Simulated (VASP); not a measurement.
# SnTe (Fm-3m) in VASP: a series of runs

SnTe is run at these levels: PBEsol; tasks: relaxation of cell and atoms, single point.

All numbers are computed with VASP 6.6.1; they aren't measurements. Logs are shortened: lines on timing, memory, paths and dates and some standing lists are left out, and cuts for length are marked.

## Step 1: The cell of the first run

The structure is cubic, space group Fm-3m (No. 225). Conventional cell: a = 6.289 Å, b = 6.289 Å, c = 6.289 Å, α = 90.00°, β = 90.00°, γ = 90.00°. Within 4.1 Å of Sn (site symmetry m-3m) lie 6 Te at 3.14 Å. Te (site symmetry m-3m) has 6 Sn at 3.14 Å within 4.1 Å.

## Step 2: Relaxation of cell and atoms, PBEsol

INCAR reads:

```
PREC = Accurate
ENCUT = 500
EDIFF = 1E-7
ISMEAR = 0
SIGMA = 0.01
LREAL = False
LASPH = True
NELM = 120
ALGO = Normal
ISIF = 3
LWAVE = False
LCHARG = False
GGA = PS
IBRION = 2
NSW = 100
EDIFFG = -0.002
GGA_COMPAT = False
NELMIN = 4
```

KPOINTS reads:

```
regular mesh
0
Gamma
  10 10 10
```

POSCAR reads:

```
SnTe
1.0
    0.0000000000      3.1444100012      3.1444100012
    3.1444100012      0.0000000000      3.1444100012
    3.1444100012      3.1444100012      0.0000000000
Sn Te
1 1
Direct
    0.0000000000      0.0000000000      0.0000000000
    0.5000000000      0.5000000000      0.5000000000
```

Potentials or basis: VASP PAW PBE potentials, release 64 (Sn_d, Te).

Launch:

```sh
$ cat potpaw_PBE.64/Sn_d/POTCAR potpaw_PBE.64/Te/POTCAR > POTCAR
$ mpirun -np 1 vasp_std > vasp.out
```

OUTCAR:

```text
PREC = Accurate
   ENCUT = 500
   EDIFF = 1E-7
   ISMEAR = 0
   LREAL = False
   LASPH = True
   NELM = 120
   ISIF = 3
   GGA = PS
   IBRION = 2
   NSW = 100
   EDIFFG = -0.002
   NELMIN = 4

 ion  position               nearest neighbor table
   1  0.000  0.000  0.000-   2 3.14   2 3.14   2 3.14   2 3.14   2 3.14   2 3.14
   2  0.500  0.500  0.500-   1 3.14   1 3.14   1 3.14   1 3.14   1 3.14   1 3.14

  LATTYP: Found a face centered cubic cell.
 ALAT       =     6.2888200024

  Lattice vectors:

 A1 = (   0.0000000000,   3.1444100012,   3.1444100012)
 A2 = (   3.1444100012,   0.0000000000,   3.1444100012)
 A3 = (   3.1444100012,   3.1444100012,   0.0000000000)

Analysis of symmetry for initial positions (statically):
=====================================================================
 Subroutine PRICEL returns:
 Original cell was already a primitive cell.

 Routine SETGRP: Setting up the symmetry group for a
 face centered cubic supercell.

 Subroutine GETGRP returns: Found 48 space group operations
 (whereof 48 operations were pure point group operations)
 out of a pool of 48 trial point group operations.

The static configuration has the point symmetry O_h .

Analysis of symmetry for dynamics (positions and initial velocities):
=====================================================================
 Subroutine PRICEL returns:
 Original cell was already a primitive cell.

 Routine SETGRP: Setting up the symmetry group for a
 face centered cubic supercell.

 Subroutine GETGRP returns: Found 48 space group operations
 (whereof 48 operations were pure point group operations)
 out of a pool of 48 trial point group operations.

The dynamic configuration has the point symmetry O_h .

 Subroutine INISYM returns: Found 48 space group operations
 (whereof 48 operations are pure point group operations),
 and found     1 'primitive' translations

----------------------------------------------------------------------------------------

                                     Primitive cell

  volume of cell :      62.1795

  direct lattice vectors                    reciprocal lattice vectors
     0.000000000  3.144410001  3.144410001    -0.159012342  0.159012342  0.159012342
     3.144410001  0.000000000  3.144410001     0.159012342 -0.159012342  0.159012342
     3.144410001  3.144410001  0.000000000     0.159012342  0.159012342 -0.159012342

  length of vectors
     4.446867269  4.446867269  4.446867269     0.275417456  0.275417456  0.275417456

  position of ions in fractional coordinates (direct lattice)
     0.000000000  0.000000000  0.000000000
     0.500000000  0.500000000  0.500000000

  ion indices of the primitive-cell ions
   primitive index   ion index
                 1           1
                 2           2

----------------------------------------------------------------------------------------

 KPOINTS: regular mesh

Automatic generation of k-mesh.
 Grid dimensions read from file:
 generate k-points for:   10   10   10

 Generating k-lattice:

  Cartesian coordinates                     Fractional coordinates (reciprocal lattice)
    -0.015901234  0.015901234  0.015901234     0.100000000  0.000000000  0.000000000
     0.015901234 -0.015901234  0.015901234     0.000000000  0.100000000  0.000000000
     0.015901234  0.015901234 -0.015901234     0.000000000  0.000000000  0.100000000

  Length of vectors
     0.027541746  0.027541746  0.027541746

  Shift w.r.t. Gamma in fractional coordinates (k-lattice)
     0.000000000  0.000000000  0.000000000

 Subroutine IBZKPT returns following result:
 ===========================================

 Found     47 irreducible k-points:

 Following reciprocal coordinates:
            Coordinates               Weight
  0.000000  0.000000  0.000000      1.000000
  0.100000  0.000000  0.000000      8.000000
  0.200000  0.000000  0.000000      8.000000
  0.300000  0.000000  0.000000      8.000000
  0.400000  0.000000  0.000000      8.000000
  0.500000  0.000000  0.000000      4.000000
[... 16 lines left out ...]
  0.300000  0.300000  0.000000      6.000000
  0.400000  0.300000  0.000000     24.000000
 [... further k-points ...]
   k-points           NKPTS =     47   k-points in BZ     NKDIM =     47   number of bands    NBANDS=     14
   number of dos      NEDOS =    301   number of ions     NIONS =      2
   total plane-waves  NPLWV =  32768
   dimension x,y,z NGX =    32 NGY =   32 NGZ =   32
   dimension x,y,z NGXF=    64 NGYF=   64 NGZF=   64
   ions per type =               1   1
   NGX,Y,Z   is equivalent  to a cutoff of  11.96, 11.96, 11.96 a.u.
   NGXF,Y,Z  is equivalent  to a cutoff of  23.93, 23.93, 23.93 a.u.
 SYSTEM =  unknown system
   PREC   = accura    normal or accurate (medium, high low for compatibility)
   ISTART =      0    job   : 0-new  1-cont  2-samecut
   ICHARG =      2    charge: 1-file 2-atom 10-const
   ISPIN  =      1    spin polarized calculation?
   LNONCOLLINEAR =      F non collinear calculations
   LSORBIT =      F    spin-orbit coupling
   LASPH  =      T    aspherical Exc in radial PAW
   ENCUT  =  500.0 eV  36.75 Ry    6.06 a.u.   8.11  8.11  8.11*2*pi/ulx,y,z
   NELM   =    120;   NELMIN=  4; NELMDL= -5     # of ELM steps
   EDIFF  = 0.1E-06   stopping-criterion for ELM
   LREAL  =      F    real-space projection
   EDIFFG = -.2E-02   stopping-criterion for IOM
   NSW    =    100    number of steps for IOM
   IBRION =      2    ionic relax: 0-MD 1-quasi-New 2-CG
   NFREE  =      1    steps in history (QN), initial steepest desc. (CG)
   ISIF   =      3    stress and relaxation
   ISYM   =      2    0-nonsym 1-usesym 2-fastsym
   POTIM  = 0.5000    time-step for ionic-motion
   TEBEG  =    0.0;   TEEND  =   0.0 temperature during run
   PSTRESS=    0.0 pullay stress
   NELECT =      20.0000    total number of electrons
   NUPDOWN=      -1.0000    fix difference up-down
   EMIN   =  10.00;   EMAX   =-10.00  energy-range for DOS
   EFERMI =   0.00;   METHOD = LEGACY
   ISMEAR =     0;   SIGMA  =   0.01  broadening in eV -4-tet -1-fermi 0-gaus
   EFERMI_NEDOS =   21; number of points for ismear=-14 and -15
   IALGO  =     38    algorithm
   IMIX   =      4    mixing-type and parameters
     AMIX     =   0.40;   BMIX     =  1.00
     AMIX_MAG =   1.60;   BMIX_MAG =  1.00
  volume/ion in A,a.u.               =      31.09       209.80
  Fermi-wavevector in a.u.,A,eV,Ry     =   1.121680  2.119668 17.118389  1.258166
  Thomas-Fermi vector in A             =   2.258335
   LORBIT       =      0    0 simple, 1 ext, 2 COOP (PROOUT), +10 PAW based schemes
   GGA     = PS    functional components
   LHFCALC =     F    Hartree Fock is set to
   AEXX    =    0.0000 exact exchange contribution
   IVDW    =     0    specifies the selected vdW correction
   LEPSILON=     F    determine dielectric tensor
   LRPA    =     F    only Hartree local field effects (RPA)
 conjugate gradient relaxation of ions
 non-spin polarized calculation
 Gauss-broadening in eV      SIGMA  =   0.01
  energy-cutoff  :      500.00
  volume of cell :       62.18
 maximum number of plane-waves:      1596
   NGX = 17   NGY = 17   NGZ = 17

 number of electron      20.0000012 magnetization

 Free energy of the ion-electron system (eV)
  ---------------------------------------------------
  ext. energy  EPLUGINS =         0.00000000
  ---------------------------------------------------
  free energy    TOTEN  =        -8.33894570 eV

  energy without entropy =       -8.33894570  energy(sigma->0) =       -8.33894570

 E-fermi :   6.8721     XC(G=0):  -9.6803

 val. band max:        6.8265443226   @ k =   0.5000   0.0000   0.0000
 cond. band min:       6.9868181902   @ k =   0.5000   0.0000   0.0000
 fundamental gap:      0.1602738676
 Fermi energy:         6.8720502401

 k-point     1 :       0.0000    0.0000    0.0000
  band No.  band energies     occupation
      1     -14.9039      2.00000
      2     -14.9039      2.00000
      3     -14.8966      2.00000
      4     -14.8966      2.00000
      5     -14.8966      2.00000
      6      -5.9844      2.00000
      7       2.1938      2.00000
      8       4.7325      2.00000
      9       4.7325      2.00000
     10       4.7325      2.00000
     11      10.2267      0.00000
     12      10.2267      0.00000
     13      10.2267      0.00000
     14      11.5861      0.00000

 k-point     2 :       0.1000    0.0000    0.0000
  band No.  band energies     occupation
      1     -14.9043      2.00000
      2     -14.9043      2.00000
      3     -14.8965      2.00000
      4     -14.8960      2.00000
      5     -14.8960      2.00000
      6      -5.8988      2.00000
      7       1.7003      2.00000
      8       4.7465      2.00000
      9       4.7465      2.00000
     10       5.0857      2.00000
     11       9.7509      0.00000
     12       9.7509      0.00000
     13       9.7664      0.00000
     14      11.5090      0.00000

 k-point     3 :       0.2000    0.0000    0.0000
  band No.  band energies     occupation
      1     -14.9055      2.00000
      2     -14.9055      2.00000
      3     -14.8961      2.00000
      4     -14.8943      2.00000
      5     -14.8943      2.00000
      6      -5.6510      2.00000
      7       0.7075      2.00000
      8       4.7961      2.00000
      9       4.7961      2.00000
     10       5.6708      2.00000
     11       8.8681      0.00000
     12       8.8681      0.00000
     13       8.9115      0.00000
     14      11.6586      0.00000
[... 324 lines left out ...]
 k-point    23 :       0.3000    0.3000    0.0000
  band No.  band energies     occupation
      1     -14.9153      2.00000
      2     -14.9006      2.00000
      3     -14.8993      2.00000
      4     -14.8893      2.00000
      5     -14.8893      2.00000
      6      -5.0632      2.00000
      7       0.2805      2.00000
      8       3.5685      2.00000
      9       3.5685      2.00000
     10       3.8290      2.00000
     11       9.4889      0.00000
     12       9.9951      0.00000
     13      11.0290      0.00000
     14      11.0290      0.00000

 k-point    24 :       0.4000    0.3000    0.0000
  band No.  band energies     occupation
      1     -14.9175      2.00000
      2     -14.9008      2.00000
      3     -14.8992      2.00000
      4     -14.8880      2.00000
      5     -14.8877      2.00000
      6      -4.7754      2.00000
      7      -0.0477      2.00000
      8       2.8699      2.00000
      9       3.4533      2.00000
     10       3.6641      2.00000
     11       9.4983      0.00000
     12      10.7398      0.00000
     13      10.8484      0.00000
     14      11.2307      0.00000

 [... further k-points ...]

------------------------ aborting loop because EDIFF is reached ----------------------------------------

  FORCE on cell =-STRESS in cart. coord.  units (eV):
  Direction    XX          YY          ZZ          XY          YZ          ZX
  --------------------------------------------------------------------------------------
  -------------------------------------------------------------------------------------
  Total       -0.0024327     -0.0024327     -0.0024327      0.0000000     -0.0000000      0.0000000
  in kB       -0.0626829     -0.0626829     -0.0626829      0.0000000     -0.0000000      0.0000000
  external PRESSURE =      -0.0626829 kB  Pullay stress =       0.0000000 kB

 VOLUME and BASIS-vectors are now :
 -----------------------------------------------------------------------------
  energy-cutoff  :      500.00
  volume of cell :       62.18
      direct lattice vectors                 reciprocal lattice vectors
     0.000000000  3.144410001  3.144410001    -0.159012342  0.159012342  0.159012342
     3.144410001  0.000000000  3.144410001     0.159012342 -0.159012342  0.159012342
     3.144410001  3.144410001  0.000000000     0.159012342  0.159012342 -0.159012342

 POSITION                                       TOTAL-FORCE (eV/Angst)
 -----------------------------------------------------------------------------------
      0.00000      0.00000      0.00000         0.000000      0.000000      0.000000
      3.14441      3.14441      3.14441        -0.000000     -0.000000     -0.000000
 -----------------------------------------------------------------------------------
    total drift:                                0.000000     -0.000000     -0.000000

  FREE ENERGIE OF THE ION-ELECTRON SYSTEM (eV)
  ---------------------------------------------------
  free  energy   TOTEN  =        -8.3389457050 eV

  energy  without entropy=       -8.3389457050  energy(sigma->0) =       -8.33894570

 reached required accuracy - stopping structural energy minimisation
```

It took 27 s on 1 thread of Intel Xeon 8481C, shared host; peak memory 0.2 GiB.

What came out:

```
Free energy             : -8.3389 eV
Pressure after relaxing : 0.0 GPa
Band gap on the k mesh  : 0.16 eV
```

Final structure:
```
CELL_PARAMETERS angstrom
0.00000 3.14441 3.14441
3.14441 0.00000 3.14441
3.14441 3.14441 0.00000
ATOMIC_POSITIONS crystal
Sn 0.00000 0.00000 0.00000
Te 0.50000 0.50000 0.50000
```

Caveat: the relaxation stopped at its first step, so nothing moved; semilocal functionals underestimate gaps, and a narrow one can read as zero; the PAW data sets were made with another functional, which shifts forces and pressure a little; spin-orbit coupling is left out, which moves the levels of the heavy elements.

## Step 3: Single point, PBEsol

INCAR reads:

```
SYSTEM = SnTe
  PREC = Accurate
  ENCUT = 500
  EDIFF = 1E-6
  ISMEAR = 0
  SIGMA = 0.1
  LREAL = .FALSE.
  LASPH = .TRUE.
  NELM = 120
  ALGO = Normal
  ISIF = 2
  LWAVE = .FALSE.
  LCHARG = .FALSE.
  GGA = PS
  NBANDS = 17
  GGA_COMPAT = .FALSE.
```

KPOINTS reads:

```
Automatic mesh
0
G
  12 12 12
  0 0 0
```

POSCAR is that of step 2.

Potentials or basis: VASP PAW PBE potentials, release 64 (Sn_d, Te).

Launch:

```sh
$ cat potpaw_PBE.64/Sn_d/POTCAR potpaw_PBE.64/Te/POTCAR > POTCAR
$ mpirun -np 1 vasp_std > vasp.out
```

Run time: 55 s. Hardware: 1 thread of Intel Xeon (Emerald Rapids), shared host; peak memory 0.22 GiB.

Results (log left out):

```
Free energy            : -8.3392 eV
Pressure               : 0.0 GPa
Band gap on the k mesh : 0.16 eV
```

Levels at points of the mesh, in eV from the valence-band top:
```csv
k point,band 7,band 8,band 9,band 10,band 11,band 12,band 13,band 14
"(0.00, 0.00, 0.00)",-4.63,-2.09,-2.09,-2.09,3.40,3.40,3.40,4.76
"(0.50, 0.00, 0.00)",-8.34,-1.76,-1.76,0.00,0.16,0.39,0.39,7.76
"(0.50, 0.50, 0.00)",-6.44,-5.59,-3.72,-3.72,2.13,5.00,5.00,6.47
```

Caveat: semilocal functionals underestimate gaps, and a narrow one can read as zero; the PAW data sets were made with another functional, which shifts forces and pressure a little; spin-orbit coupling is left out, which moves the levels of the heavy elements.
